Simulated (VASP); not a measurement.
LiF:

```
Li F
1.0
     0.00000    2.01000    2.01000
     2.01000    0.00000    2.01000
     2.01000    2.01000    0.00000
Li F
1 1
Direct
  0.00000 0.00000 0.00000
  0.50000 0.50000 0.50000
```

* Program: VASP 6.6.1
* Task: relaxation of cell and atoms
* Functional: LDA
* Potentials or basis: VASP PAW LDA potentials, release 64 (Li_sv, F)
* Cutoff: 750 eV
* k mesh: 10 × 10 × 10
* Occupations: gaussian, width 0.02 eV
* Spin: no spin polarisation

At the start: pressure -6.6 GPa; volume 8.12 Å³/atom.

Problem. Where does the relaxation end?

Solution. Over 4 steps the energy falls by 15.2 meV/atom and the volume is 7.44 Å³/atom (-8.4 %); space group Fm-3m (No. 225, to 0.1 Å) before and after.

The path:
```tsv
step	energy change (eV)	largest force (eV/Å)	pressure (GPa)	volume (Å³)
1	0.0000	0.0000	-6.63	16.24
2	-0.0242	0.0000	-3.23	15.46
3	-0.0303	0.0000	-0.23	14.92
4	-0.0303	0.0000	0.00	14.88
```

Final structure:
```yaml
crystal:
  lattice:
    - [0.00000, 1.95203, 1.95203]
    - [1.95203, 0.00000, 1.95203]
    - [1.95203, 1.95203, 0.00000]
  atoms:
    - { symbol: Li, position: [0.00000, 0.00000, 0.00000] }
    - { symbol: F, position: [0.50000, 0.50000, 0.50000] }
```

Run time: the LDA cell relaxation behind this (2 atoms in its input) took 27 s (wall time) on one MPI rank of Intel Xeon 8481C. The command was `mpirun -np 1 vasp_std > vasp.out`. The host was shared with other jobs.
